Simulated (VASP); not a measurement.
# AlFe4 (Pm-3m) in VASP: notebook

The runs below take AlFe4 through relaxation of cell and atoms, single point, with PBE.

Program: VASP 6.6.1. These are calculated values, not measurements. Logs are shortened: lines on timing, memory, paths and dates and some standing lists are left out, and cuts for length are marked.

## (1) The cell of the first run

Symmetry: Pm-3m, No. 221, cubic system. Conventional cell: a = 4.051 Å, b = 4.051 Å, c = 4.051 Å, α = 90.00°, β = 90.00°, γ = 90.00°. Al (site symmetry m-3m) has 6 Fe at 2.03 Å within 2.7 Å. Within 2.7 Å of Fe (site symmetry 4/mmm) lie 2 Al at 2.03 Å. Fe (site symmetry m-3m) has 12 Fe at 2.86 Å and 8 Al at 3.51 Å within 3.8 Å.

The cell was generated, and may not be a known phase.

## (2) Relaxation of cell and atoms, PBE, collinear spin, ferromagnetic start

Contents of INCAR:

```
SYSTEM = AlFe4
PREC = Accurate
ENCUT = 600
EDIFF = 1E-7
ISMEAR = 0
SIGMA = 0.1
LREAL = .False.
LASPH = .True.
NELM = 150
ALGO = Normal
ISIF = 3
LWAVE = .False.
LCHARG = .False.
ISPIN = 2
MAGMOM = 0 4 4 4 4
LORBIT = 11
LMAXMIX = 4
GGA = PE
IBRION = 2
NSW = 90
EDIFFG = -0.04
```

Contents of KPOINTS:

```
Automatic mesh
0
Gamma
  4 4 4
  0 0 0
```

Contents of POSCAR:

```
AlFe4
1.0
    4.0514180000      0.0000000000      0.0000000000
    0.0000000000      4.0514180000      0.0000000000
    0.0000000000      0.0000000000      4.0514180000
Al Fe
1 4
Direct
    0.0000000000      0.0000000000      0.0000000000
    0.5000000000      0.0000000000      0.0000000000
    0.0000000000      0.5000000000      0.0000000000
    0.0000000000      0.0000000000      0.5000000000
    0.5000000000      0.5000000000      0.5000000000
```

Potentials or basis: VASP PAW PBE potentials, release 64 (Al, Fe).

Command:

```bash
$ cat potpaw_PBE.64/Al/POTCAR potpaw_PBE.64/Fe/POTCAR > POTCAR
$ mpirun -np 1 vasp_std > vasp.out
```

OUTCAR:

```text
SYSTEM = AlFe4
   PREC = Accurate
   ENCUT = 600
   EDIFF = 1E-7
   ISMEAR = 0
   LREAL = .False.
   LASPH = .True.
   NELM = 150
   ISIF = 3
   ISPIN = 2
   LORBIT = 11
   GGA = PE
   IBRION = 2
   NSW = 90
   EDIFFG = -0.04

 ion  position               nearest neighbor table
   1  0.000  0.000  0.000-   2 2.03   3 2.03   4 2.03   4 2.03   3 2.03   2 2.03
   2  0.500  0.000  0.000-   1 2.03   1 2.03   4 2.86   5 2.86   4 2.86   5 2.86   3 2.86   5 2.86
                             5 2.86   3 2.86   3 2.86   4 2.86   4 2.86   3 2.86
   3  0.000  0.500  0.000-   1 2.03   1 2.03   4 2.86   5 2.86   4 2.86   5 2.86   2 2.86   2 2.86
                             4 2.86   4 2.86   2 2.86   5 2.86   5 2.86   2 2.86
   4  0.000  0.000  0.500-   1 2.03   1 2.03   3 2.86   5 2.86   2 2.86   2 2.86   3 2.86   3 2.86
                             5 2.86   3 2.86   2 2.86   5 2.86   2 2.86   5 2.86
   5  0.500  0.500  0.500-   2 2.86   3 2.86   4 2.86   2 2.86   3 2.86   2 2.86   4 2.86   2 2.86
                             3 2.86   4 2.86   3 2.86   4 2.86

  LATTYP: Found a simple cubic cell.
 ALAT       =     4.0514180000

  Lattice vectors:

 A1 = (   4.0514180000,   0.0000000000,   0.0000000000)
 A2 = (   0.0000000000,   4.0514180000,   0.0000000000)
 A3 = (   0.0000000000,   0.0000000000,   4.0514180000)

Analysis of symmetry for initial positions (statically):
=====================================================================
 Subroutine PRICEL returns:
 Original cell was already a primitive cell.

 Routine SETGRP: Setting up the symmetry group for a
 simple cubic supercell.

 Subroutine GETGRP returns: Found 48 space group operations
 (whereof 48 operations were pure point group operations)
 out of a pool of 48 trial point group operations.

The static configuration has the point symmetry O_h .

Analysis of symmetry for dynamics (positions and initial velocities):
=====================================================================
 Subroutine PRICEL returns:
 Original cell was already a primitive cell.

 Routine SETGRP: Setting up the symmetry group for a
 simple cubic supercell.

 Subroutine GETGRP returns: Found 48 space group operations
 (whereof 48 operations were pure point group operations)
 out of a pool of 48 trial point group operations.

The dynamic configuration has the point symmetry O_h .

Analysis of structural, dynamic, and magnetic symmetry:
=====================================================================
 Subroutine PRICEL returns:
 Original cell was already a primitive cell.

 Routine SETGRP: Setting up the symmetry group for a
 simple cubic supercell.

 Subroutine GETGRP returns: Found 48 space group operations
 (whereof 48 operations were pure point group operations)
 out of a pool of 48 trial point group operations.

The overall configuration has the point symmetry O_h .

 Subroutine INISYM returns: Found 48 space group operations
 (whereof 48 operations are pure point group operations),
 and found     1 'primitive' translations

----------------------------------------------------------------------------------------

                                     Primitive cell

  volume of cell :      66.4999

  direct lattice vectors                    reciprocal lattice vectors
     4.051418000  0.000000000  0.000000000     0.246827160  0.000000000  0.000000000
     0.000000000  4.051418000  0.000000000     0.000000000  0.246827160  0.000000000
     0.000000000  0.000000000  4.051418000     0.000000000  0.000000000  0.246827160

  length of vectors
     4.051418000  4.051418000  4.051418000     0.246827160  0.246827160  0.246827160

  position of ions in fractional coordinates (direct lattice)
     0.000000000  0.000000000  0.000000000
     0.500000000  0.000000000  0.000000000
     0.000000000  0.500000000  0.000000000
     0.000000000  0.000000000  0.500000000
     0.500000000  0.500000000  0.500000000

  ion indices of the primitive-cell ions
   primitive index   ion index
                 1           1
                 2           2
                 3           3
                 4           4
                 5           5

----------------------------------------------------------------------------------------

 KPOINTS: Automatic mesh

Automatic generation of k-mesh.
 Grid dimensions read from file:
 generate k-points for:    4    4    4

 Generating k-lattice:

  Cartesian coordinates                     Fractional coordinates (reciprocal lattice)
     0.061706790  0.000000000  0.000000000     0.250000000  0.000000000  0.000000000
     0.000000000  0.061706790  0.000000000     0.000000000  0.250000000  0.000000000
     0.000000000  0.000000000  0.061706790     0.000000000  0.000000000  0.250000000

  Length of vectors
     0.061706790  0.061706790  0.061706790

  Shift w.r.t. Gamma in fractional coordinates (k-lattice)
     0.000000000  0.000000000  0.000000000

 Subroutine IBZKPT returns following result:
 ===========================================

 Found     10 irreducible k-points:

 Following reciprocal coordinates:
            Coordinates               Weight
  0.000000  0.000000  0.000000      1.000000
  0.250000  0.000000  0.000000      6.000000
  0.500000  0.000000  0.000000      3.000000
  0.250000  0.250000  0.000000     12.000000
  0.500000  0.250000  0.000000     12.000000
  0.500000  0.500000  0.000000      3.000000
  0.250000  0.250000  0.250000      8.000000
  0.500000  0.250000  0.250000     12.000000
  0.500000  0.500000  0.250000      6.000000
  0.500000  0.500000  0.500000      1.000000
   k-points           NKPTS =     10   k-points in BZ     NKDIM =     10   number of bands    NBANDS=     29
   number of dos      NEDOS =    301   number of ions     NIONS =      5
   total plane-waves  NPLWV =  32768
   dimension x,y,z NGX =    32 NGY =   32 NGZ =   32
   dimension x,y,z NGXF=    64 NGYF=   64 NGZF=   64
   ions per type =               1   4
   NGX,Y,Z   is equivalent  to a cutoff of  13.13, 13.13, 13.13 a.u.
   NGXF,Y,Z  is equivalent  to a cutoff of  26.26, 26.26, 26.26 a.u.
 SYSTEM =  AlFe4
   PREC   = accura    normal or accurate (medium, high low for compatibility)
   ISTART =      0    job   : 0-new  1-cont  2-samecut
   ICHARG =      2    charge: 1-file 2-atom 10-const
   ISPIN  =      2    spin polarized calculation?
   LNONCOLLINEAR =      F non collinear calculations
   LSORBIT =      F    spin-orbit coupling
   LASPH  =      T    aspherical Exc in radial PAW
   ENCUT  =  600.0 eV  44.10 Ry    6.64 a.u.   8.09  8.09  8.09*2*pi/ulx,y,z
   NELM   =    150;   NELMIN=  2; NELMDL= -5     # of ELM steps
   EDIFF  = 0.1E-06   stopping-criterion for ELM
   LREAL  =      F    real-space projection
   EDIFFG = -.4E-01   stopping-criterion for IOM
   NSW    =     90    number of steps for IOM
   IBRION =      2    ionic relax: 0-MD 1-quasi-New 2-CG
   NFREE  =      1    steps in history (QN), initial steepest desc. (CG)
   ISIF   =      3    stress and relaxation
   ISYM   =      2    0-nonsym 1-usesym 2-fastsym
   POTIM  = 0.5000    time-step for ionic-motion
   TEBEG  =    0.0;   TEEND  =   0.0 temperature during run
   PSTRESS=    0.0 pullay stress
   NELECT =      35.0000    total number of electrons
   NUPDOWN=      -1.0000    fix difference up-down
   EMIN   =  10.00;   EMAX   =-10.00  energy-range for DOS
   EFERMI =   0.00;   METHOD = LEGACY
   ISMEAR =     0;   SIGMA  =   0.10  broadening in eV -4-tet -1-fermi 0-gaus
   EFERMI_NEDOS =   21; number of points for ismear=-14 and -15
   IALGO  =     38    algorithm
   IMIX   =      4    mixing-type and parameters
     AMIX     =   0.40;   BMIX     =  1.00
     AMIX_MAG =   1.60;   BMIX_MAG =  1.00
  volume/ion in A,a.u.               =      13.30        89.75
  Fermi-wavevector in a.u.,A,eV,Ry     =   1.321774  2.497790 23.770546  1.747086
  Thomas-Fermi vector in A             =   2.451503
   LORBIT       =     11    0 simple, 1 ext, 2 COOP (PROOUT), +10 PAW based schemes
   GGA     = PE    functional components
   LHFCALC =     F    Hartree Fock is set to
   AEXX    =    0.0000 exact exchange contribution
   IVDW    =     0    specifies the selected vdW correction
   LEPSILON=     F    determine dielectric tensor
   LRPA    =     F    only Hartree local field effects (RPA)
 conjugate gradient relaxation of ions
 spin polarized calculation
 Gauss-broadening in eV      SIGMA  =   0.10
  energy-cutoff  :      600.00
  volume of cell :       66.50
 maximum number of plane-waves:      2272
   NGX = 17   NGY = 17   NGZ = 17

--------------------------------------- Ionic step        1  -------------------------------------------

 number of electron      35.0000000 magnetization      16.0000000

 number of electron      34.9999979 magnetization       9.4324398

 Free energy of the ion-electron system (eV)
  ---------------------------------------------------
  ext. energy  EPLUGINS =         0.00000000
  ---------------------------------------------------
  free energy    TOTEN  =       -30.04072920 eV

  energy without entropy =      -30.00770219  energy(sigma->0) =      -30.02421569

------------------------ aborting loop because EDIFF is reached ----------------------------------------

  FORCE on cell =-STRESS in cart. coord.  units (eV):
  Direction    XX          YY          ZZ          XY          YZ          ZX
  --------------------------------------------------------------------------------------
  -------------------------------------------------------------------------------------
  Total        8.5197585      8.5197585      8.5197585     -0.0000000     -0.0000000      0.0000000
  in kB      205.2658531    205.2658531    205.2658531     -0.0000000     -0.0000000      0.0000000
  external PRESSURE =     205.2658531 kB  Pullay stress =       0.0000000 kB
[... 106 lines left out ...]
  energy  without entropy=      -30.7180733604  energy(sigma->0) =      -30.73098166

--------------------------------------- Ionic step        4  -------------------------------------------

 number of electron      35.0000049 magnetization      10.0646531

 Free energy of the ion-electron system (eV)
  ---------------------------------------------------
  ext. energy  EPLUGINS =         0.00000000
  ---------------------------------------------------
  free energy    TOTEN  =       -30.74441932 eV

  energy without entropy =      -30.71893188  energy(sigma->0) =      -30.73167560

 E-fermi :   4.0575     XC(G=0): -11.0287

 val. band max:        4.0278613756   @ k =   0.5000   0.5000   0.2500
 cond. band min:       4.0578649032   @ k =   0.5000   0.5000   0.5000
 fundamental gap:      0.0300035276
 Fermi energy:         4.0575407120

 spin component 1

 k-point     1 :       0.0000    0.0000    0.0000
  band No.  band energies     occupation
      1      -4.2356      1.00000
      2      -0.1256      1.00000
      3       0.3804      1.00000
      4       0.3804      1.00000
      5       0.4731      1.00000
      6       0.4731      1.00000
[... 309 lines left out ...]
     28       6.5066      0.00000
     29      15.4006      0.00000
 Fermi energy:         4.0575407120

 spin component 2

 k-point     1 :       0.0000    0.0000    0.0000
  band No.  band energies     occupation
      1      -4.1890      1.00000
      2       0.7091      1.00000
      3       2.3718      1.00000
      4       2.3719      1.00000
      5       2.3719      1.00000
      6       2.4494      1.00000
[... 341 lines left out ...]
  FREE ENERGIE OF THE ION-ELECTRON SYSTEM (eV)
  ---------------------------------------------------
  free  energy   TOTEN  =       -30.7444193164 eV

  energy  without entropy=      -30.7189318792  energy(sigma->0) =      -30.73167560

 reached required accuracy - stopping structural energy minimisation

 total charge

# of ion       s       p       d       tot
------------------------------------------
    1        0.540   0.559   0.000   1.099
    2        0.397   0.380   6.281   7.058
    3        0.397   0.380   6.281   7.058
    4        0.397   0.380   6.281   7.058
    5        0.327   0.238   5.949   6.514
--------------------------------------------------
tot          2.057   1.938  24.791  28.786

 magnetization (x)

# of ion       s       p       d       tot
------------------------------------------
    1       -0.021  -0.084   0.000  -0.105
    2       -0.003  -0.040   2.437   2.394
    3       -0.003  -0.040   2.437   2.394
    4       -0.003  -0.040   2.437   2.394
    5        0.006  -0.022   3.262   3.245
--------------------------------------------------
tot         -0.023  -0.226  10.571  10.323
```

It took 96 s on 1 thread of Intel Xeon Platinum 8488C (Sapphire Rapids), shared host; peak memory 0.22 GiB.

What came out:

- Free energy: -30.7444 eV
- Relaxed volume: 15.71 Å³/atom
- Relaxed cell: a = 4.283 Å, b = 4.283 Å, c = 4.283 Å, α = 90.00°, β = 90.00°, γ = 90.00°
- Space group after relaxing (to 0.1 Å): Pm-3m (No. 221)
- Energy gained by relaxing: 140.7 meV/atom
- Ionic steps: 4
- Pressure after relaxing: -0.1 GPa
- Net moment: 10.06 μB per cell
- Site moments: Al -0.10; Fe +2.39, +3.25 (each value once) μB
- Valence electrons inside the program's atomic spheres: Al 1.10; Fe 7.06, 6.51 (each value once)

Step by step:
```tsv
step	energy change (eV)	largest force (eV/Å)	pressure (GPa)	volume (Å³)
1	0.0000	0.0000	20.53	66.50
2	-0.6069	0.0000	-4.39	84.28
3	-0.7032	0.0000	-0.45	78.91
4	-0.7037	0.0000	-0.05	78.57
```

Final structure:
```
CELL_PARAMETERS angstrom
4.28310 0.00000 0.00000
0.00000 4.28310 0.00000
0.00000 0.00000 4.28310
ATOMIC_POSITIONS crystal
Al 0.00000 0.00000 0.00000
Fe 0.50000 0.00000 0.00000
Fe 0.00000 0.50000 0.00000
Fe 0.00000 0.00000 0.50000
Fe 0.50000 0.50000 0.50000
```

Levels at points of the mesh, in eV from the Fermi level:
Spin up:
```csv
k point,band 18,band 19,band 20,band 21,band 22,band 23,band 24,band 25,band 26,band 27
"(0.00, 0.00, 0.00)",-1.40,-1.22,-1.22,-1.22,-0.30,-0.30,-0.30,4.06,4.06,4.21
"(0.50, 0.00, 0.00)",-1.86,-1.84,-1.74,-1.52,-1.22,2.27,2.27,4.45,4.45,4.56
"(0.50, 0.50, 0.00)",-1.99,-1.78,-1.69,-0.91,-0.57,-0.57,-0.50,3.93,5.60,6.38
"(0.50, 0.50, 0.50)",-1.54,-1.36,-1.36,-1.36,-0.47,-0.47,-0.47,1.56,1.56,1.56
```
Spin down:
| k point | band 10 | band 11 | band 12 | band 13 | band 14 | band 15 |
| --- | --- | --- | --- | --- | --- | --- |
| (0.00, 0.00, 0.00) | -0.38 | -0.18 | -0.18 | -0.08 | -0.08 | -0.08 |
| (0.50, 0.00, 0.00) | -0.92 | -0.54 | -0.14 | 0.21 | 0.41 | 0.41 |
| (0.50, 0.50, 0.00) | -0.78 | -0.47 | -0.11 | 0.05 | 0.05 | 0.60 |
| (0.50, 0.50, 0.50) | -0.48 | -0.48 | 0.00 | 0.00 | 0.00 | 0.21 |

Caveat: the k points lie up to 0.37 Å⁻¹ apart in the final cell; the volume moved by over 15 % at a fixed basis, so the end points are rough.

## (3) Single point, PBE, collinear spin, ferromagnetic start

This run uses another cell than the first one, of 15.71 Å³/atom.

Contents of INCAR:

```
SYSTEM = AlFe4
  ALGO = Fast
  EDIFF = 1E-6
  ENCUT = 520
  GGA = PE
  ISIF = 2
  ISMEAR = 0
  ISPIN = 2
  LASPH = .TRUE.
  LCHARG = .TRUE.
  LELF = .TRUE.
  LMAXMIX = 4
  LORBIT = 11
  LREAL = .FALSE.
  LVHAR = .TRUE.
  LWAVE = .FALSE.
  MAGMOM = 0 2.82 2.82 2.82 2.82
  NBANDS = 30
  NELM = 150
  PREC = Accurate
  SIGMA = 0.1
```

Contents of KPOINTS:

```
k-points
0
G
  10 10 10
  0 0 0
```

POSCAR: that of step 2 with these lines changed.

```diff
@@ -2,5 +2,5 @@
 1.0
-    4.0514180000      0.0000000000      0.0000000000
-    0.0000000000      4.0514180000      0.0000000000
-    0.0000000000      0.0000000000      4.0514180000
+    4.2824187052      0.0000000000      0.0000000000
+    0.0000000000      4.2824187052      0.0000000000
+    0.0000000000      0.0000000000      4.2824187052
 Al Fe
```

Potentials or basis: VASP PAW PBE potentials, release 64 (Al, Fe).

Command:

```bash
$ cat potpaw_PBE.64/Al/POTCAR potpaw_PBE.64/Fe/POTCAR > POTCAR
$ mpirun -np 1 vasp_std > vasp.out
```

OUTCAR:

```text
SYSTEM = AlFe4
   EDIFF = 1E-6
   ENCUT = 520
   GGA = PE
   ISIF = 2
   ISMEAR = 0
   ISPIN = 2
   LASPH = .TRUE.
   LORBIT = 11
   LREAL = .FALSE.
   NELM = 150
   PREC = Accurate

 ion  position               nearest neighbor table
   1  0.000  0.000  0.000-   2 2.14   3 2.14   4 2.14   4 2.14   3 2.14   2 2.14
   2  0.500  0.000  0.000-   1 2.14   1 2.14   4 3.03   5 3.03   4 3.03   5 3.03   3 3.03   5 3.03
                             5 3.03   3 3.03   3 3.03   4 3.03   4 3.03   3 3.03
   3  0.000  0.500  0.000-   1 2.14   1 2.14   4 3.03   5 3.03   4 3.03   5 3.03   2 3.03   2 3.03
                             4 3.03   4 3.03   2 3.03   5 3.03   5 3.03   2 3.03
   4  0.000  0.000  0.500-   1 2.14   1 2.14   3 3.03   5 3.03   2 3.03   2 3.03   3 3.03   3 3.03
                             5 3.03   3 3.03   2 3.03   5 3.03   2 3.03   5 3.03
   5  0.500  0.500  0.500-   2 3.03   3 3.03   4 3.03   2 3.03   3 3.03   2 3.03   4 3.03   2 3.03
                             3 3.03   4 3.03   3 3.03   4 3.03

  LATTYP: Found a simple cubic cell.
 ALAT       =     4.2824187052

  Lattice vectors:

 A1 = (   4.2824187052,   0.0000000000,   0.0000000000)
[... 1759 lines left out ...]
  -------------------------------------------------------------------------------------
  Total        0.0263527      0.0263527      0.0263527      0.0000000      0.0000000      0.0000000
  in kB        0.5376112      0.5376112      0.5376112      0.0000000      0.0000000      0.0000000
  external PRESSURE =       0.5376112 kB  Pullay stress =       0.0000000 kB

 VOLUME and BASIS-vectors are now :
 -----------------------------------------------------------------------------
  energy-cutoff  :      520.00
  volume of cell :       78.54
      direct lattice vectors                 reciprocal lattice vectors
     4.282418705  0.000000000  0.000000000     0.233512897  0.000000000  0.000000000
     0.000000000  4.282418705  0.000000000     0.000000000  0.233512897  0.000000000
     0.000000000  0.000000000  4.282418705     0.000000000  0.000000000  0.233512897

 POSITION                                       TOTAL-FORCE (eV/Angst)
 -----------------------------------------------------------------------------------
      0.00000      0.00000      0.00000         0.000000      0.000000      0.000000
      2.14121      0.00000      0.00000         0.000000      0.000000      0.000000
      0.00000      2.14121      0.00000         0.000000      0.000000      0.000000
      0.00000      0.00000      2.14121         0.000000      0.000000      0.000000
      2.14121      2.14121      2.14121         0.000000      0.000000      0.000000
 -----------------------------------------------------------------------------------
    total drift:                                0.000000      0.000000     -0.000000

  FREE ENERGIE OF THE ION-ELECTRON SYSTEM (eV)
  ---------------------------------------------------
  free  energy   TOTEN  =       -30.7319367212 eV

  energy  without entropy=      -30.6997117925  energy(sigma->0) =      -30.71582426

 total charge

# of ion       s       p       d       tot
------------------------------------------
    1        0.542   0.558   0.000   1.101
    2        0.399   0.377   6.285   7.061
    3        0.399   0.377   6.285   7.061
    4        0.399   0.377   6.285   7.061
    5        0.321   0.238   5.957   6.516
--------------------------------------------------
tot          2.060   1.928  24.811  28.799

 magnetization (x)

# of ion       s       p       d       tot
------------------------------------------
    1       -0.019  -0.085   0.000  -0.104
    2       -0.001  -0.042   2.435   2.393
    3       -0.001  -0.042   2.435   2.393
    4       -0.001  -0.042   2.435   2.393
    5       -0.001  -0.023   3.245   3.221
--------------------------------------------------
tot         -0.022  -0.233  10.552  10.296
```

Wall time 2.1 min (1 thread of Intel Xeon Platinum 8488C (Sapphire Rapids), shared host); peak memory 0.33 GiB.

Results:

| Property | Result |
| --- | --- |
| Free energy | -30.7319 eV |
| Pressure | 0.1 GPa |
| Net moment | 10.02 μB per cell |
| Site moments | Al -0.10; Fe +2.39, +3.22 (each value once) μB |
| Valence electrons inside the program's atomic spheres | Al 1.10; Fe 7.06, 6.52 (each value once) |
